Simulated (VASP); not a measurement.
# Hg3Pt (P1) in VASP: further runs, part 2 of 3

VASP 6.6.1. The steps go on from the part before.

**3. Single point, LDA**

Input file INCAR:

```
SYSTEM = Hg3Pt
ALGO = Normal
EDIFF = 1E-6
ENCUT = 500
GGA_COMPAT = .False.
ISIF = 2
ISMEAR = 1
LASPH = .True.
LCHARG = .True.
LELF = .True.
LREAL = .False.
LVHAR = .True.
LWAVE = .False.
NBANDS = 31
NELM = 120
PREC = Accurate
SIGMA = 0.1
```

Input file KPOINTS:

```
k-points
0
Gamma
  3 3 3
  0 0 0
```

Input file POSCAR:

```
Hg3Pt
1.0
    4.3442210000      0.0000000000      0.0000000000
    0.0000000000      4.3442210000      0.0000000000
    0.0000000000      0.0000000000      4.3442210000
Hg Pt
3 1
Direct
    0.0022803226      0.5049659716      0.4940250069
    0.4947683158     -0.0023670135      0.4982080108
    0.5048298618      0.4968354101      0.0093655912
   -0.0019315377      0.0005816019     -0.0016437441
```

Potentials or basis: VASP PAW LDA potentials, release 64 (Hg, Pt).

The run is started by

```console
> cat potpaw_LDA.64/Hg/POTCAR potpaw_LDA.64/Pt/POTCAR > POTCAR
> mpirun -np 1 vasp_std > vasp.out
```

OUTCAR:

```text
SYSTEM = Hg3Pt
   EDIFF = 1E-6
   ENCUT = 500
   ISIF = 2
   ISMEAR = 1
   LASPH = .True.
   LREAL = .False.
   NELM = 120
   PREC = Accurate

 ion  position               nearest neighbor table
   1  0.002  0.505  0.494-   3 3.02   2 3.03   3 3.03   4 3.05   2 3.07   4 3.07   4 3.07   2 3.07
                             4 3.10   3 3.11   2 3.12   3 3.13
   2  0.495  0.998  0.498-   1 3.03   3 3.04   3 3.04   4 3.06   4 3.06   1 3.07   1 3.07   4 3.08
                             4 3.08   3 3.10   3 3.11   1 3.12
   3  0.505  0.497  0.009-   1 3.02   1 3.03   2 3.04   4 3.04   2 3.04   4 3.06   4 3.08   2 3.10
                             4 3.10   2 3.11   1 3.11   1 3.13
   4  0.998  0.001  0.998-   3 3.04   1 3.05   2 3.06   2 3.06   3 3.06   1 3.07   1 3.07   2 3.08
                             3 3.08   2 3.08   1 3.10   3 3.10

  LATTYP: Found a simple cubic cell.
 ALAT       =     4.3442210000

  Lattice vectors:

 A1 = (   4.3442210000,   0.0000000000,   0.0000000000)
 A2 = (   0.0000000000,   4.3442210000,   0.0000000000)
 A3 = (   0.0000000000,   0.0000000000,   4.3442210000)

Analysis of symmetry for initial positions (statically):
=====================================================================
 Subroutine PRICEL returns:
 Original cell was already a primitive cell.

 Routine SETGRP: Setting up the symmetry group for a
 simple cubic supercell.

 Subroutine GETGRP returns: Found  1 space group operations
 (whereof  1 operations were pure point group operations)
 out of a pool of 48 trial point group operations.

The static configuration has the point symmetry C_1 .

Analysis of symmetry for dynamics (positions and initial velocities):
=====================================================================
 Subroutine PRICEL returns:
 Original cell was already a primitive cell.

 Routine SETGRP: Setting up the symmetry group for a
 simple cubic supercell.

 Subroutine GETGRP returns: Found  1 space group operations
[... 113 lines left out ...]
   IALGO  =     38    algorithm
   IMIX   =      4    mixing-type and parameters
     AMIX     =   0.40;   BMIX     =  1.00
     AMIX_MAG =   1.60;   BMIX_MAG =  1.00
  volume/ion in A,a.u.               =      20.50       138.32
  Fermi-wavevector in a.u.,A,eV,Ry     =   1.350254  2.551610 24.805956  1.823186
  Thomas-Fermi vector in A             =   2.477774
   LORBIT       =      0    0 simple, 1 ext, 2 COOP (PROOUT), +10 PAW based schemes
   GGA     = CA    functional components
   LHFCALC =     F    Hartree Fock is set to
   AEXX    =    0.0000 exact exchange contribution
   IVDW    =     0    specifies the selected vdW correction
   LEPSILON=     F    determine dielectric tensor
   LRPA    =     F    only Hartree local field effects (RPA)
 non-spin polarized calculation
 Methfessel and Paxton  Order N= 1 SIGMA  =   0.10
  energy-cutoff  :      500.00
  volume of cell :       81.99
 maximum number of plane-waves:      2103
   NGX = 15   NGY = 15   NGZ = 15

 number of electron      45.9999998 magnetization

 Free energy of the ion-electron system (eV)
  ---------------------------------------------------
  ext. energy  EPLUGINS =         0.00000000
  ---------------------------------------------------
  free energy    TOTEN  =        -9.85919858 eV

  energy without entropy =       -9.86188170  energy(sigma->0) =       -9.86009295

 E-fermi :   4.0417     XC(G=0): -11.9593

 val. band max:        3.9631391241   @ k =  -0.3333  -0.3333   0.3333
 cond. band min:       4.3075115811   @ k =   0.0000   0.0000   0.0000
 fundamental gap:      0.3443724571
 Fermi energy:         4.0416641971

 k-point     1 :       0.0000    0.0000    0.0000
  band No.  band energies     occupation
      1      -5.3972      2.00000
      2      -4.1969      2.00000
      3      -3.9390      2.00000
      4      -3.9379      2.00000
      5      -3.9356      2.00000
      6      -3.6783      2.00000
[... 465 lines left out ...]
     30      14.7296      0.00000
     31      15.5305      0.00000

------------------------ aborting loop because EDIFF is reached ----------------------------------------

  FORCE on cell =-STRESS in cart. coord.  units (eV):
  Direction    XX          YY          ZZ          XY          YZ          ZX
  --------------------------------------------------------------------------------------
  -------------------------------------------------------------------------------------
  Total       -4.8192008     -4.8321067     -4.8386522      0.0083107     -0.0016165      0.0067265
  in kB      -94.1780893    -94.4302992    -94.5582135      0.1624103     -0.0315902      0.1314510
  external PRESSURE =     -94.3888673 kB  Pullay stress =       0.0000000 kB

 VOLUME and BASIS-vectors are now :
 -----------------------------------------------------------------------------
  energy-cutoff  :      500.00
  volume of cell :       81.99
      direct lattice vectors                 reciprocal lattice vectors
     4.344221000  0.000000000  0.000000000     0.230190867  0.000000000  0.000000000
     0.000000000  4.344221000  0.000000000     0.000000000  0.230190867  0.000000000
     0.000000000  0.000000000  4.344221000     0.000000000  0.000000000  0.230190867

 POSITION                                       TOTAL-FORCE (eV/Angst)
 -----------------------------------------------------------------------------------
      0.00991      2.19368      2.14615        -0.021132     -0.030375      0.109402
      2.14938      4.33394      2.16433         0.024708      0.039999      0.105007
      2.19309      2.15836      0.04069         0.014452     -0.022760     -0.165511
      4.33583      0.00253      4.33708        -0.018028      0.013136     -0.048897
 -----------------------------------------------------------------------------------
    total drift:                                0.000221     -0.000120     -0.000212

  FREE ENERGIE OF THE ION-ELECTRON SYSTEM (eV)
  ---------------------------------------------------
  free  energy   TOTEN  =        -9.8591985784 eV

  energy  without entropy=       -9.8618816992  energy(sigma->0) =       -9.86009295
```

OSZICAR:

```text
N       E                     dE             d eps       ncg     rms          rms(c)
DAV:   1     0.372441851453E+03    0.37244E+03   -0.22969E+04   876   0.141E+03
DAV:   2     0.881177350523E+00   -0.37156E+03   -0.35137E+03   917   0.376E+02
DAV:   3    -0.105300254982E+02   -0.11411E+02   -0.11273E+02  1050   0.722E+01
DAV:   4    -0.105864542889E+02   -0.56429E-01   -0.56419E-01   931   0.464E+00
DAV:   5    -0.105868741079E+02   -0.41982E-03   -0.41982E-03  1022   0.440E-01    0.114E+01
DAV:   6    -0.998309943292E+01    0.60377E+00   -0.19694E+00   986   0.136E+01    0.965E+00
DAV:   7    -0.989710127832E+01    0.85998E-01   -0.57676E-01   896   0.411E+00    0.509E+00
DAV:   8    -0.986163699452E+01    0.35464E-01   -0.11151E-01   966   0.250E+00    0.130E+00
DAV:   9    -0.985936109132E+01    0.22759E-02   -0.15137E-02   945   0.125E+00    0.204E-01
DAV:  10    -0.985920808092E+01    0.15301E-03   -0.46562E-04   994   0.127E-01    0.104E-01
DAV:  11    -0.985919876070E+01    0.93202E-05   -0.68317E-05   987   0.593E-02    0.878E-03
DAV:  12    -0.985919857844E+01    0.18226E-06   -0.29599E-06   798   0.146E-02
   1 F= -.98591986E+01 E0= -.98600930E+01  d E =0.268312E-02
```

stdout:

```text
POSCAR found type information on POSCAR HgPt
 POSCAR found :  2 types and       4 ions
 scaLAPACK will be used
 LDA part: xc-table for (Slater(with rela. corr.)+CA(PZ))
 , standard interpolation
 POSCAR, INCAR and KPOINTS ok, starting setup
 FFT: planning ... GRIDC
 FFT: planning ... GRID_SOFT
 FFT: planning ... GRID
 WAVECAR not read
 entering main loop
```

Run time: 15 s. Hardware: 1 thread of Intel Xeon 8481C, shared host; peak memory 0.17 GiB.

Results:

- Free energy: -9.8592 eV
- Pressure: -9.4 GPa
- Largest force: 0.168 eV/Å
- Band gap on the k mesh: zero (bands 23 and 24 overlap by 1.67 eV)

Forces on the atoms (eV/Å):
```
Hg  -0.021 -0.030  0.109
Hg   0.025  0.040  0.105
Hg   0.014 -0.023 -0.166
Pt  -0.018  0.013 -0.049
```

Levels at points of the mesh, in eV from the Fermi level:
```csv
k point,band 20,band 21,band 22,band 23,band 24,band 25,band 26,band 27
"(0.00, 0.00, 0.00)",-0.94,-0.94,0.27,0.27,0.27,2.50,2.50,3.66
```

Caveat: the k points lie up to 0.48 Å⁻¹ apart, too coarse for converged energies and pressures of a metal; spin-orbit coupling is left out, which moves the levels of the heavy elements.

**4. Single point, LDA**

Input file INCAR:

```
SYSTEM = Hg3Pt
  PREC = Accurate
  ENCUT = 500
  EDIFF = 1E-6
  ISMEAR = 1
  SIGMA = 0.1
  LREAL = .FALSE.
  LASPH = .TRUE.
  NELM = 120
  ALGO = Normal
  ISIF = 2
  LWAVE = .FALSE.
  LCHARG = .TRUE.
  GGA = CA
  LELF = .TRUE.
  LVHAR = .TRUE.
  NBANDS = 31
  GGA_COMPAT = .FALSE.
```

Input file KPOINTS:

```
Automatic mesh
0
G
  3 3 3
  0 0 0
```

Input file POSCAR:

```
Hg3Pt
1.0
    4.3442210000      0.0000000000      0.0000000000
    0.0000000000      4.3442210000      0.0000000000
    0.0000000000      0.0000000000      4.3442210000
Hg Pt
3 1
Direct
    0.0031331354      0.5068248344      0.4917985391
    0.4928091274     -0.0032496301      0.4975503082
    0.5066441147      0.4956449634      0.0128567473
   -0.0026594012      0.0008018502     -0.0022678678
```

Potentials or basis: VASP PAW LDA potentials, release 64 (Hg, Pt).

The run is started by

```console
> cat potpaw_LDA.64/Hg/POTCAR potpaw_LDA.64/Pt/POTCAR > POTCAR
> mpirun -np 1 vasp_std > vasp.out
```

OUTCAR:

```text
SYSTEM = Hg3Pt
   PREC = Accurate
   ENCUT = 500
   EDIFF = 1E-6
   ISMEAR = 1
   LREAL = .FALSE.
   LASPH = .TRUE.
   NELM = 120
   ISIF = 2
   GGA = CA

 ion  position               nearest neighbor table
   1  0.003  0.507  0.492-   3 3.00   2 3.01   3 3.02   4 3.04   2 3.07   4 3.07   4 3.07   2 3.07
                             4 3.11   3 3.13   2 3.13   3 3.15
   2  0.493  0.997  0.498-   1 3.01   3 3.02   3 3.03   4 3.06   4 3.06   1 3.07   1 3.07   4 3.09
                             4 3.09   3 3.12   3 3.12   1 3.13
   3  0.507  0.496  0.013-   1 3.00   1 3.02   2 3.02   4 3.03   2 3.03   4 3.06   4 3.09   2 3.12
                             4 3.12   2 3.12   1 3.13   1 3.15
   4  0.997  0.001  0.998-   3 3.03   1 3.04   2 3.06   2 3.06   3 3.06   1 3.07   1 3.07   2 3.09
                             3 3.09   2 3.09   1 3.11   3 3.12

  LATTYP: Found a simple cubic cell.
 ALAT       =     4.3442210000

  Lattice vectors:

 A1 = (   4.3442210000,   0.0000000000,   0.0000000000)
 A2 = (   0.0000000000,   4.3442210000,   0.0000000000)
 A3 = (   0.0000000000,   0.0000000000,   4.3442210000)

Analysis of symmetry for initial positions (statically):
=====================================================================
 Subroutine PRICEL returns:
 Original cell was already a primitive cell.

 Routine SETGRP: Setting up the symmetry group for a
 simple cubic supercell.

 Subroutine GETGRP returns: Found  1 space group operations
 (whereof  1 operations were pure point group operations)
 out of a pool of 48 trial point group operations.

The static configuration has the point symmetry C_1 .

Analysis of symmetry for dynamics (positions and initial velocities):
=====================================================================
 Subroutine PRICEL returns:
 Original cell was already a primitive cell.

 Routine SETGRP: Setting up the symmetry group for a
 simple cubic supercell.

 Subroutine GETGRP returns: Found  1 space group operations
 (whereof  1 operations were pure point group operations)
 out of a pool of 48 trial point group operations.

The dynamic configuration has the point symmetry C_1 .

 Subroutine INISYM returns: Found  1 space group operations
 (whereof  1 operations are pure point group operations),
 and found     1 'primitive' translations

----------------------------------------------------------------------------------------

                                     Primitive cell

  volume of cell :      81.9853

  direct lattice vectors                    reciprocal lattice vectors
     4.344221000  0.000000000  0.000000000     0.230190867  0.000000000  0.000000000
     0.000000000  4.344221000  0.000000000     0.000000000  0.230190867  0.000000000
     0.000000000  0.000000000  4.344221000     0.000000000  0.000000000  0.230190867

  length of vectors
     4.344221000  4.344221000  4.344221000     0.230190867  0.230190867  0.230190867

  position of ions in fractional coordinates (direct lattice)
     0.003133135  0.506824834  0.491798539
     0.492809127  0.996750370  0.497550308
     0.506644115  0.495644963  0.012856747
     0.997340599  0.000801850  0.997732132

  ion indices of the primitive-cell ions
   primitive index   ion index
                 1           1
                 2           2
                 3           3
                 4           4

----------------------------------------------------------------------------------------

 KPOINTS: Automatic mesh

[... 32 lines left out ...]
 -0.333333  0.000000  0.333333      2.000000
  0.000000 -0.333333  0.333333      2.000000
  0.333333  0.333333  0.333333      2.000000
 -0.333333  0.333333  0.333333      2.000000
 -0.333333 -0.333333  0.333333      2.000000
  0.333333 -0.333333  0.333333      2.000000
   k-points           NKPTS =     14   k-points in BZ     NKDIM =     14   number of bands    NBANDS=     31
   number of dos      NEDOS =    301   number of ions     NIONS =      4
   total plane-waves  NPLWV =  32768
   dimension x,y,z NGX =    32 NGY =   32 NGZ =   32
   dimension x,y,z NGXF=    64 NGYF=   64 NGZF=   64
   ions per type =               3   1
   NGX,Y,Z   is equivalent  to a cutoff of  12.25, 12.25, 12.25 a.u.
   NGXF,Y,Z  is equivalent  to a cutoff of  24.49, 24.49, 24.49 a.u.
 SYSTEM =  Hg3Pt
   PREC   = accura    normal or accurate (medium, high low for compatibility)
   ISTART =      0    job   : 0-new  1-cont  2-samecut
   ICHARG =      2    charge: 1-file 2-atom 10-const
   ISPIN  =      1    spin polarized calculation?
   LNONCOLLINEAR =      F non collinear calculations
   LSORBIT =      F    spin-orbit coupling
   LASPH  =      T    aspherical Exc in radial PAW
   ENCUT  =  500.0 eV  36.75 Ry    6.06 a.u.   7.92  7.92  7.92*2*pi/ulx,y,z
   NELM   =    120;   NELMIN=  2; NELMDL= -5     # of ELM steps
   EDIFF  = 0.1E-05   stopping-criterion for ELM
   LREAL  =      F    real-space projection
   EDIFFG = 0.1E-04   stopping-criterion for IOM
   NSW    =      0    number of steps for IOM
   IBRION =     -1    ionic relax: 0-MD 1-quasi-New 2-CG
   NFREE  =      0    steps in history (QN), initial steepest desc. (CG)
   ISIF   =      2    stress and relaxation
   ISYM   =      2    0-nonsym 1-usesym 2-fastsym
   POTIM  = 0.5000    time-step for ionic-motion
   TEBEG  =    0.0;   TEEND  =   0.0 temperature during run
   PSTRESS=    0.0 pullay stress
   NELECT =      46.0000    total number of electrons
   NUPDOWN=      -1.0000    fix difference up-down
   EMIN   =  10.00;   EMAX   =-10.00  energy-range for DOS
   EFERMI =   0.00;   METHOD = LEGACY
   ISMEAR =     1;   SIGMA  =   0.10  broadening in eV -4-tet -1-fermi 0-gaus
   EFERMI_NEDOS =   21; number of points for ismear=-14 and -15
   IALGO  =     38    algorithm
   IMIX   =      4    mixing-type and parameters
     AMIX     =   0.40;   BMIX     =  1.00
     AMIX_MAG =   1.60;   BMIX_MAG =  1.00
  volume/ion in A,a.u.               =      20.50       138.32
  Fermi-wavevector in a.u.,A,eV,Ry     =   1.350254  2.551610 24.805956  1.823186
  Thomas-Fermi vector in A             =   2.477774
   LORBIT       =      0    0 simple, 1 ext, 2 COOP (PROOUT), +10 PAW based schemes
   GGA     = CA    functional components
   LHFCALC =     F    Hartree Fock is set to
   AEXX    =    0.0000 exact exchange contribution
   IVDW    =     0    specifies the selected vdW correction
   LEPSILON=     F    determine dielectric tensor
   LRPA    =     F    only Hartree local field effects (RPA)
 non-spin polarized calculation
 Methfessel and Paxton  Order N= 1 SIGMA  =   0.10
  energy-cutoff  :      500.00
  volume of cell :       81.99
 maximum number of plane-waves:      2103
   NGX = 15   NGY = 15   NGZ = 15

 number of electron      46.0000000 magnetization

 Free energy of the ion-electron system (eV)
  ---------------------------------------------------
  ext. energy  EPLUGINS =         0.00000000
  ---------------------------------------------------
  free energy    TOTEN  =        -9.85428790 eV

  energy without entropy =       -9.85687504  energy(sigma->0) =       -9.85515028

 E-fermi :   4.0439     XC(G=0): -11.9586

 val. band max:        3.9662015716   @ k =  -0.3333  -0.3333   0.3333
 cond. band min:       4.3049424783   @ k =   0.0000   0.0000   0.0000
 fundamental gap:      0.3387409067
 Fermi energy:         4.0439307665

 k-point     1 :       0.0000    0.0000    0.0000
  band No.  band energies     occupation
      1      -5.4000      2.00000
      2      -4.2002      2.00000
      3      -3.9439      2.00000
      4      -3.9420      2.00000
      5      -3.9375      2.00000
      6      -3.6819      2.00000
[... 465 lines left out ...]
     30      14.7393      0.00000
     31      15.5296      0.00000

------------------------ aborting loop because EDIFF is reached ----------------------------------------

  FORCE on cell =-STRESS in cart. coord.  units (eV):
  Direction    XX          YY          ZZ          XY          YZ          ZX
  --------------------------------------------------------------------------------------
  -------------------------------------------------------------------------------------
  Total       -4.7690330     -4.7933489     -4.8061180      0.0156439     -0.0029531      0.0125853
  in kB      -93.1976962    -93.6728844    -93.9224222      0.3057163     -0.0577104      0.2459446
  external PRESSURE =     -93.5976676 kB  Pullay stress =       0.0000000 kB

 VOLUME and BASIS-vectors are now :
 -----------------------------------------------------------------------------
  energy-cutoff  :      500.00
  volume of cell :       81.99
      direct lattice vectors                 reciprocal lattice vectors
     4.344221000  0.000000000  0.000000000     0.230190867  0.000000000  0.000000000
     0.000000000  4.344221000  0.000000000     0.000000000  0.230190867  0.000000000
     0.000000000  0.000000000  4.344221000     0.000000000  0.000000000  0.230190867

 POSITION                                       TOTAL-FORCE (eV/Angst)
 -----------------------------------------------------------------------------------
      0.01361      2.20176      2.13648        -0.028791     -0.042319      0.151001
      2.14087      4.33010      2.16147         0.034515      0.055402      0.144143
      2.20097      2.15319      0.05585         0.018914     -0.031148     -0.228174
      4.33267      0.00348      4.33437        -0.024637      0.018065     -0.066970
 -----------------------------------------------------------------------------------
    total drift:                                0.000158     -0.000172     -0.000324

  FREE ENERGIE OF THE ION-ELECTRON SYSTEM (eV)
  ---------------------------------------------------
  free  energy   TOTEN  =        -9.8542878996 eV

  energy  without entropy=       -9.8568750407  energy(sigma->0) =       -9.85515028
```

stdout:

```text
POSCAR found type information on POSCAR HgPt
 POSCAR found :  2 types and       4 ions
 scaLAPACK will be used
 LDA part: xc-table for (Slater(with rela. corr.)+CA(PZ))
 , standard interpolation
 POSCAR, INCAR and KPOINTS ok, starting setup
 FFT: planning ... GRIDC
 FFT: planning ... GRID_SOFT
 FFT: planning ... GRID
 WAVECAR not read
 entering main loop
```

It took 25 s on 1 thread of AMD EPYC (Zen 3), shared host; peak memory 0.14 GiB.

Results:

```yaml
Free_energy: -9.8543 eV
Pressure: -9.4 GPa
Largest_force: 0.231 eV/Å
Band_gap_on_the_k_mesh: zero (bands 23 and 24 overlap by 1.67 eV)
```

Forces on the atoms (eV/Å):
```
Hg  -0.029 -0.042  0.151
Hg   0.035  0.055  0.144
Hg   0.019 -0.031 -0.228
Pt  -0.025  0.018 -0.067
```

Caveat: the k points lie up to 0.48 Å⁻¹ apart, too coarse for converged energies and pressures of a metal; spin-orbit coupling is left out, which moves the levels of the heavy elements.

(Part 2 of 3 ends here.)

The gap in the log of VASP goes by the Fermi energy; the results here count the filled bands.